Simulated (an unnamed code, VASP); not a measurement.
# One calculation of SnPt3, two programs

The input INCAR:

```
SYSTEM = SnPt3
PREC = Accurate ; ENCUT = 400
EDIFF = 1E-8 ; ISMEAR = -1
SIGMA = 0.05 ; LREAL = .FALSE.
LASPH = .TRUE. ; NELM = 120
ALGO = Normal ; ISIF = 2
LWAVE = .FALSE. ; LCHARG = .FALSE.
LEFG = .TRUE. ; NBANDS = 30
GGA_COMPAT = .FALSE.
```

The input KPOINTS:

```
Automatic mesh
0
G
  8 8 8
  0 0 0
```

The input POSCAR:

```
SnPt3
1.0
    3.9200000000      0.0000000000      0.0000000000
    0.0000000000      3.9200000000      0.0000000000
    0.0000000000      0.0000000000      4.0000000000
Sn Pt
1 3
Direct
    0.0000000000      0.0000000000      0.0000000000
    0.0000000000      0.5000000000      0.5000000000
    0.5000000000      0.0000000000      0.5000000000
    0.5000000000      0.5000000000      0.0000000000
```

Input for the unnamed code:

```yaml
crystal:
  lattice:
    - [3.92, 0.0, 0.0]
    - [0.0, 3.92, 0.0]
    - [0.0, 0.0, 4.0]
  atoms:
    - { symbol: Sn, position: [0.0, 0.0, 0.0] }
    - { symbol: Pt, position: [0.0, 0.5, 0.5] }
    - { symbol: Pt, position: [0.5, 0.0, 0.5] }
    - { symbol: Pt, position: [0.5, 0.5, 0.0] }
kpoints:
  mp_grid: { grid: [8, 8, 8] }
scf:
  occupations: { method: fermi_dirac, width: 0.05 }
hamiltonian:
  xc: lda
  pseudopotentials: { kind: paw }
output:
  forces: true
  stress: true
  eigenvalues: true
  efg: { contact_densities: true }
```

Change from the starting cell: equal xx and yy strain of -2 %, PAW files.

Alike in both runs: task electric field gradients; functional LDA; k mesh 8 × 8 × 8; occupations fermi-dirac, width 0.05 eV; no spin polarisation.

|  | VASP | unnamed code |
| --- | --- | --- |
| version | VASP 6.6.1 | unnamed code |
| potentials or method | VASP PAW LDA potentials, release 64 (Sn_d, Pt) | PAW with the unnamed code's default frozen-core files, scalar-relativistic |
| plane-wave cutoff (eV) | 400 | 420 |
| valence electrons in the cell | 44 | 68 |

```tsv
	VASP	unnamed code	unnamed code less VASP
pressure (GPa)	7.5	6.6	-0.90
traceless stress, the component that is largest in VASP (GPa)	-1.96	-1.94	+0.021
size of Vzz on the site where it differs most (V/Å²)	144.0	160.2	+16.19
```

LDA's correlation is that of Perdew and Zunger in VASP and of Perdew and Wang (1992) in the unnamed code. VASP's potentials hold 44 valence electrons a cell and the unnamed code's 68, so a difference there can come from the potentials and not from the codes.

Spin-orbit coupling is off throughout.

Run times:

|  | unnamed code | VASP |
| --- | --- | --- |
| wall time | 9.5 s | not given |
| run on | 1 thread | 1 core |
| processor | Arm Neoverse V2 | Intel Xeon 8259CL |
| launch command | `dft run input.yaml --threads 1 --pin off --max-ram 4096MiB --backend cpu --events-out ev --progress --plain --runs-dir out` | `mpirun -np 1 vasp_std > vasp.out` |

Each run was timed once on a host shared with other jobs, which can slow it. A time includes anything else that the run computed. The unnamed code was a development build. These times show the scale of the cost.
